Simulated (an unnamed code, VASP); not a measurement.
# Two plane-wave programs on HfH3

```
CELL_PARAMETERS angstrom
4.72500 0.00000 0.00000
-2.36250 4.09197 0.00000
0.00000 0.00000 3.21260
ATOMIC_POSITIONS crystal
Hf 0.66667 0.33333 0.25000
Hf 0.33333 0.66667 0.75000
H 0.36282 0.18141 0.75000
H 0.81859 0.18141 0.75000
H 0.81859 0.63718 0.75000
H 0.63718 0.81859 0.25000
H 0.18141 0.81859 0.25000
H 0.18141 0.36282 0.25000
```

Alike in both runs: functional r2SCAN; k mesh 9 × 9 × 12; occupations gaussian, width 0.1 eV; no spin polarisation.

The unnamed code relaxed the structure, and its values are those at the end. VASP's run is a single point on that final structure, the one shown.

|  | VASP | unnamed code |
| --- | --- | --- |
| version | VASP 6.6.1 | unnamed code |
| potentials or method | VASP PAW PBE potentials, release 64 (Hf_pv, H) | scalar-relativistic, plane waves, PAW |
| plane-wave cutoff (eV) | 520 | 500 |
| valence electrons in the cell | 26 | 58 |

The unnamed code gave:

```
gap on the k mesh at the Fermi level (eV) : none
pressure (GPa)                            : 0.0
rms of the force components (eV/Å)        : 0.000
```

Task: Which values does VASP return?

Result: gap on the k mesh at the Fermi level (eV): none; pressure (GPa): -1.0; rms of the force components (eV/Å): 0.006.

VASP's potentials were made for PBE, not for r2SCAN. A gap of «none» marks a metal or a gap that the smearing closes. With one functional, cell and mesh, what is left measures potentials, basis and numerics. VASP's potentials hold 26 valence electrons a cell and the unnamed code's 58, so a difference there can come from the potentials and not from the codes.

Spin-orbit coupling is off throughout.

Cost of the runs:

- unnamed code: 96 s of wall time on 2 threads of an Arm Neoverse V1, started by `dft run input.yaml --threads 2 --pin off --max-ram 5120MiB --backend cpu --events-out ev --progress --plain --runs-dir out`.

Each time is that of a single run on a shared host, so it is rough. The unnamed code's time covers its whole relaxation, of 7 steps. The unnamed code was a development build. These times show the scale of the cost.
